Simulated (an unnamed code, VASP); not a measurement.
Two plane-wave programs on Si5Ru

```
Si Ru
1.0
     5.00294    0.00000    0.00000
    -2.50147    4.33267    0.00000
     0.00000    0.00000    4.06477
Si Ru
5 1
Direct
  0.33333 0.66667 0.00000
  0.66667 0.33333 0.00000
  0.50000 0.00000 0.50000
  0.50000 0.50000 0.50000
  0.00000 0.50000 0.50000
  0.00000 0.00000 0.00000
```

Change from the starting cell: species swapped into the LaPt5 type (P6/mmm, No. 191).

Alike in both runs: task single point; functional PBE; k mesh 6 × 6 × 4; occupations gaussian, width 0.1 eV; no spin polarisation.

|  | VASP | unnamed code |
| --- | --- | --- |
| version | VASP 6.6.1 | unnamed code |
| potentials or method | VASP PAW PBE potentials, release 64 (Si, Ru_pv) | scalar-relativistic, plane waves, PAW |
| plane-wave cutoff (eV) | 520 | 420 |
| valence electrons in the cell | 34 | 36 |

|  | VASP | unnamed code | unnamed code less VASP |
| --- | --- | --- | --- |
| gap on the k mesh at the Fermi level (eV) | none | none | - |
| pressure (GPa) | 1.7 | 1.8 | +0.08 |
| traceless stress, the component that is largest in VASP (GPa) | 8.46 | 8.49 | +0.029 |

A gap of «none» marks a metal or a gap that the smearing closes. With one functional, cell and mesh, what is left measures potentials, basis and numerics. VASP's potentials hold 34 valence electrons a cell and the unnamed code's 36, so a difference there can come from the potentials and not from the codes.

The k mesh is coarse, so the values compare programs but aren't converged.

How long it took:

|  | VASP | unnamed code |
| --- | --- | --- |
| wall time | not given | 0.96 s |
| run on | 1 core | 1 thread |
| processor | AMD EPYC 9R45 (Zen 5) | AMD EPYC 9R45 (Zen 5) |
| launch command | `mpirun -np 1 vasp_std > vasp.out` | `dft run input.yaml --threads 1 --pin off --max-ram 2560MiB --backend cpu --events-out ev --progress --plain --runs-dir out` |

Each time is that of a single run on a host shared with other jobs, which can slow it. A run may also have computed things that aren't shown. The unnamed code was a development build. These times show the scale of the cost.
